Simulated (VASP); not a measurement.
# Sn (Fd-3m) in VASP: a series of runs

Runs on Sn. Level: r2SCAN+D3(BJ). Tasks: single point.

All numbers are computed with VASP 6.6.1; they aren't measurements. Logs are shortened: lines on timing, memory, paths and dates and some standing lists are left out, and cuts for length are marked.

**1. The cell of the first run**

Symmetry: Fd-3m, No. 227, cubic system. Conventional cell: a = 6.335 Å, b = 6.335 Å, c = 6.335 Å, α = 90.00°, β = 90.00°, γ = 90.00°. Within 3.6 Å of Sn (site symmetry -43m) lie 4 Sn at 2.74 Å.

**2. Single point, r2SCAN+D3(BJ)**

File POSCAR:

```
Sn
1.0
    0.0000000000      3.1673376916      3.1673376916
    3.1673376916      0.0000000000      3.1673376916
    3.1673376916      3.1673376916      0.0000000000
Sn
2
Direct
    0.7500000000      0.7500000000      0.7500000000
    0.5000000000      0.5000000000      0.5000000000
```

File INCAR.step1:

```
ALGO = Normal
EDIFF = 1E-4
ENCUT = 520
GGA = PE
ISMEAR = -1
LASPH = True
LCHARG = False
LREAL = False
LWAVE = True
NBANDS = 21
NELM = 60
PREC = Accurate
SIGMA = 0.05
```

File INCAR.step2:

```
ALGO = Normal
EDIFF = 1E-6
ENCUT = 520
ISIF = 2
ISMEAR = -1
ISTART = 1
IVDW = 12
LASPH = True
LCHARG = False
LMIXTAU = True
LREAL = False
LWAVE = False
METAGGA = R2SCAN
NBANDS = 21
NELM = 60
PREC = Accurate
SIGMA = 0.05
VDW_A1 = 0.49484001
VDW_A2 = 5.73083694
VDW_S6 = 1.0
VDW_S8 = 0.78981345
```

File KPOINTS:

```
k-points
0
Gamma
  7 7 7
```

Potentials or basis: VASP PAW PBE potentials, release 64 (Sn_d).

Run with:

```
> cat potpaw_PBE.64/Sn_d/POTCAR > POTCAR
> cp INCAR.step1 INCAR
> mpirun -np 1 vasp_std > vasp.out
> cp INCAR.step2 INCAR
> mpirun -np 1 vasp_std > vasp.out
```

OUTCAR:

```text
EDIFF = 1E-6
   ENCUT = 520
   ISIF = 2
   ISMEAR = -1
   ISTART = 1
   IVDW = 12
   LASPH = True
   LREAL = False
   METAGGA = R2SCAN
   NELM = 60
   PREC = Accurate
 IVDW          = 12

 ion  position               nearest neighbor table
   1  0.750  0.750  0.750-   2 2.74   2 2.74   2 2.74   2 2.74
   2  0.500  0.500  0.500-   1 2.74   1 2.74   1 2.74   1 2.74

  LATTYP: Found a face centered cubic cell.
 ALAT       =     6.3346753832

  Lattice vectors:

 A1 = (   0.0000000000,   3.1673376916,   3.1673376916)
 A2 = (   3.1673376916,   0.0000000000,   3.1673376916)
 A3 = (   3.1673376916,   3.1673376916,   0.0000000000)

Analysis of symmetry for initial positions (statically):
=====================================================================
 Subroutine PRICEL returns:
 Original cell was already a primitive cell.

 Routine SETGRP: Setting up the symmetry group for a
 face centered cubic supercell.

 Subroutine GETGRP returns: Found 48 space group operations
 (whereof 24 operations were pure point group operations)
 out of a pool of 48 trial point group operations.

The static configuration has the point symmetry T_d .
 The point group associated with its full space group is O_h .

Analysis of symmetry for dynamics (positions and initial velocities):
=====================================================================
 Subroutine PRICEL returns:
 Original cell was already a primitive cell.

 Routine SETGRP: Setting up the symmetry group for a
 face centered cubic supercell.

 Subroutine GETGRP returns: Found 48 space group operations
 (whereof 24 operations were pure point group operations)
 out of a pool of 48 trial point group operations.

The dynamic configuration has the point symmetry T_d .
 The point group associated with its full space group is O_h .

 Subroutine INISYM returns: Found 48 space group operations
 (whereof 24 operations are pure point group operations),
 and found     1 'primitive' translations

----------------------------------------------------------------------------------------

                                     Primitive cell

  volume of cell :      63.5496

  direct lattice vectors                    reciprocal lattice vectors
     0.000000000  3.167337692  3.167337692    -0.157861286  0.157861286  0.157861286
     3.167337692  0.000000000  3.167337692     0.157861286 -0.157861286  0.157861286
     3.167337692  3.167337692  0.000000000     0.157861286  0.157861286 -0.157861286

  length of vectors
     4.479291920  4.479291920  4.479291920     0.273423767  0.273423767  0.273423767

  position of ions in fractional coordinates (direct lattice)
     0.750000000  0.750000000  0.750000000
     0.500000000  0.500000000  0.500000000

  ion indices of the primitive-cell ions
   primitive index   ion index
                 1           1
                 2           2

----------------------------------------------------------------------------------------

 KPOINTS: k-points

Automatic generation of k-mesh.
 Grid dimensions read from file:
 generate k-points for:    7    7    7

 Generating k-lattice:

  Cartesian coordinates                     Fractional coordinates (reciprocal lattice)
    -0.022551612  0.022551612  0.022551612     0.142857143  0.000000000  0.000000000
     0.022551612 -0.022551612  0.022551612     0.000000000  0.142857143  0.000000000
     0.022551612  0.022551612 -0.022551612     0.000000000  0.000000000  0.142857143

  Length of vectors
     0.039060538  0.039060538  0.039060538

  Shift w.r.t. Gamma in fractional coordinates (k-lattice)
     0.000000000  0.000000000  0.000000000

 Subroutine IBZKPT returns following result:
 ===========================================

 Found     20 irreducible k-points:

 Following reciprocal coordinates:
            Coordinates               Weight
  0.000000  0.000000  0.000000      1.000000
  0.142857  0.000000  0.000000      8.000000
  0.285714  0.000000  0.000000      8.000000
  0.428571  0.000000  0.000000      8.000000
  0.142857  0.142857  0.000000      6.000000
  0.285714  0.142857  0.000000     24.000000
[... 12 lines left out ...]
 -0.428571  0.428571  0.142857     24.000000
 -0.285714  0.428571  0.142857     24.000000
   k-points           NKPTS =     20   k-points in BZ     NKDIM =     20   number of bands    NBANDS=     21
   number of dos      NEDOS =    301   number of ions     NIONS =      2
   total plane-waves  NPLWV =  46656
   dimension x,y,z NGX =    36 NGY =   36 NGZ =   36
   dimension x,y,z NGXF=    72 NGYF=   72 NGZF=   72
   ions per type =               2
   NGX,Y,Z   is equivalent  to a cutoff of  13.36, 13.36, 13.36 a.u.
   NGXF,Y,Z  is equivalent  to a cutoff of  26.72, 26.72, 26.72 a.u.
 SYSTEM =  unknown system
   PREC   = accura    normal or accurate (medium, high low for compatibility)
   ISTART =      1    job   : 0-new  1-cont  2-samecut
   ICHARG =      0    charge: 1-file 2-atom 10-const
   ISPIN  =      1    spin polarized calculation?
   LNONCOLLINEAR =      F non collinear calculations
   LSORBIT =      F    spin-orbit coupling
   LASPH  =      T    aspherical Exc in radial PAW
   ENCUT  =  520.0 eV  38.22 Ry    6.18 a.u.   8.33  8.33  8.33*2*pi/ulx,y,z
   NELM   =     60;   NELMIN=  2; NELMDL=  0     # of ELM steps
   EDIFF  = 0.1E-05   stopping-criterion for ELM
   LREAL  =      F    real-space projection
   EDIFFG = 0.1E-04   stopping-criterion for IOM
   NSW    =      0    number of steps for IOM
   IBRION =     -1    ionic relax: 0-MD 1-quasi-New 2-CG
   NFREE  =      0    steps in history (QN), initial steepest desc. (CG)
   ISIF   =      2    stress and relaxation
   ISYM   =      2    0-nonsym 1-usesym 2-fastsym
   POTIM  = 0.5000    time-step for ionic-motion
   TEBEG  =    0.0;   TEEND  =   0.0 temperature during run
   PSTRESS=    0.0 pullay stress
   NELECT =      28.0000    total number of electrons
   NUPDOWN=      -1.0000    fix difference up-down
   EMIN   =  10.00;   EMAX   =-10.00  energy-range for DOS
   EFERMI =   0.00;   METHOD = LEGACY
   ISMEAR =    -1;   SIGMA  =   0.05  broadening in eV -4-tet -1-fermi 0-gaus
   EFERMI_NEDOS =   21; number of points for ismear=-14 and -15
   IALGO  =     38    algorithm
   IMIX   =      4    mixing-type and parameters
     AMIX     =   0.40;   BMIX     =  1.00
     AMIX_MAG =   1.60;   BMIX_MAG =  1.00
  volume/ion in A,a.u.               =      31.77       214.43
  Fermi-wavevector in a.u.,A,eV,Ry     =   1.245728  2.354084 21.114033  1.551838
  Thomas-Fermi vector in A             =   2.379937
   LORBIT       =      0    0 simple, 1 ext, 2 COOP (PROOUT), +10 PAW based schemes
   METAGGA = R2SCAN    functional components
   LHFCALC =     F    Hartree Fock is set to
   AEXX    =    0.0000 exact exchange contribution
   IVDW    =    12    specifies the selected vdW correction
   LEPSILON=     F    determine dielectric tensor
   LRPA    =     F    only Hartree local field effects (RPA)
 non-spin polarized calculation
  energy-cutoff  :      520.00
  volume of cell :       63.55
 maximum number of plane-waves:      1729
 NGX is ok and might be reduce to    36
   NGX = 17   NGY = 17   NGZ = 17

 number of electron      28.0000001 magnetization

 Free energy of the ion-electron system (eV)
  ---------------------------------------------------
  ext. energy  EPLUGINS =         0.00000000
  ---------------------------------------------------
  free energy    TOTEN  =       -49.35585841 eV

  energy without entropy =      -49.35529737  energy(sigma->0) =      -49.35557789

 E-fermi :   6.5144     XC(G=0):  -9.9404

 val. band max:        6.4010566094   @ k =   0.0000   0.0000   0.0000
 cond. band min:       6.5858336245   @ k =   0.0000   0.0000   0.0000
 fundamental gap:      0.1847770151
 Fermi energy:         6.5143679431

 k-point     1 :       0.0000    0.0000    0.0000
  band No.  band energies     occupation
      1     -16.1798      2.00000
      2     -16.1798      2.00000
      3     -16.1798      2.00000
      4     -16.1022      2.00000
      5     -16.1022      2.00000
      6     -15.7107      2.00000
[... 13 lines left out ...]
     20      14.8214      0.00000
     21      14.8214      0.00000

 k-point     2 :       0.1429    0.0000    0.0000
  band No.  band energies     occupation
      1     -16.1970      2.00000
      2     -16.1970      2.00000
      3     -16.1741      2.00000
      4     -16.0774      2.00000
      5     -16.0774      2.00000
      6     -15.7349      2.00000
[... 13 lines left out ...]
     20      13.7636      0.00000
     21      13.7636      0.00000

 k-point     3 :       0.2857    0.0000    0.0000
  band No.  band energies     occupation
      1     -16.2167      2.00000
      2     -16.2167      2.00000
      3     -16.1608      2.00000
      4     -16.0426      2.00000
      5     -16.0426      2.00000
      6     -15.7607      2.00000
[... 13 lines left out ...]
     20      13.8133      0.00000
     21      13.8133      0.00000

 k-point     4 :       0.4286    0.0000    0.0000
  band No.  band energies     occupation
      1     -16.2250      2.00000
      2     -16.2250      2.00000
      3     -16.1497      2.00000
      4     -16.0257      2.00000
      5     -16.0257      2.00000
      6     -15.7705      2.00000
[... 13 lines left out ...]
     20      15.2567      0.00000
     21      15.2567      0.00000

 k-point     5 :       0.1429    0.1429    0.0000
  band No.  band energies     occupation
      1     -16.1937      2.00000
      2     -16.1937      2.00000
      3     -16.1923      2.00000
      4     -16.0808      2.00000
      5     -16.0502      2.00000
      6     -15.7872      2.00000
[... 13 lines left out ...]
     20      13.1803      0.00000
     21      15.0658      0.00000
[... 286 lines left out ...]
     20      15.4085      0.00000
     21      16.1796      0.00000

 k-point    18 :      -0.4286    0.2857    0.1429
  band No.  band energies     occupation
      1     -16.2649      2.00000
      2     -16.2462      2.00000
      3     -16.0860      2.00000
      4     -15.9856      2.00000
      5     -15.9437      2.00000
      6     -15.8873      2.00000
[... 13 lines left out ...]
     20      15.5139      0.00000
     21      16.1459      0.00000

 k-point    19 :      -0.4286    0.4286    0.1429
  band No.  band energies     occupation
      1     -16.2590      2.00000
      2     -16.2562      2.00000
      3     -16.0766      2.00000
      4     -15.9864      2.00000
      5     -15.9393      2.00000
      6     -15.8668      2.00000
[... 13 lines left out ...]
     20      16.2817      0.00000
     21      17.6344      0.00000

 k-point    20 :      -0.2857    0.4286    0.1429
  band No.  band energies     occupation
      1     -16.2739      2.00000
      2     -16.2574      2.00000
      3     -16.0456      2.00000
      4     -15.9570      2.00000
      5     -15.9269      2.00000
      6     -15.8841      2.00000
[... 13 lines left out ...]
     20      15.8425      0.00000
     21      17.9156      0.00000

------------------------ aborting loop because EDIFF is reached ----------------------------------------

 Edisp (eV)   -0.31403

 E8    (eV) :    -0.1219

  FORCE on cell =-STRESS in cart. coord.  units (eV):
  Direction    XX          YY          ZZ          XY          YZ          ZX
  --------------------------------------------------------------------------------------
  -------------------------------------------------------------------------------------
  Total       2.05032     2.05032     2.05032    -0.00000     0.00000    -0.00000
  in kB      51.69158    51.69158    51.69158    -0.00000     0.00000    -0.00000
  external pressure =       51.69 kB  Pullay stress =        0.00 kB

 VOLUME and BASIS-vectors are now :
 -----------------------------------------------------------------------------
  energy-cutoff  :      520.00
  volume of cell :       63.55
      direct lattice vectors                 reciprocal lattice vectors
     0.000000000  3.167337692  3.167337692    -0.157861286  0.157861286  0.157861286
     3.167337692  0.000000000  3.167337692     0.157861286 -0.157861286  0.157861286
     3.167337692  3.167337692  0.000000000     0.157861286  0.157861286 -0.157861286

 POSITION                                       TOTAL-FORCE (eV/Angst)
 -----------------------------------------------------------------------------------
      4.75101      4.75101      4.75101         0.000000      0.000000      0.000000
      3.16734      3.16734      3.16734        -0.000000     -0.000000     -0.000000
 -----------------------------------------------------------------------------------
    total drift:                                0.000000      0.000000      0.000000

  FREE ENERGIE OF THE ION-ELECTRON SYSTEM (eV)
  ---------------------------------------------------
  free  energy   TOTEN  =       -49.6698852960 eV

  energy  without entropy=      -49.6693242556  energy(sigma->0) =      -49.66960478
```

Wall time 38 s (1 thread of Intel Xeon 6975P-C (Granite Rapids), shared host); peak memory 0.22 GiB.

Results:

* Free energy: -49.6699 eV
* Pressure: 5.2 GPa
* Band gap on the k mesh: 0.18 eV, direct
* Dispersion energy per atom: -0.157 eV

Caveat: the PAW data sets were made with another functional, which shifts forces and pressure a little; spin-orbit coupling is left out, which moves the levels of the heavy elements. A k mesh can miss the band edges.

(Continued in part 2 of 2.)
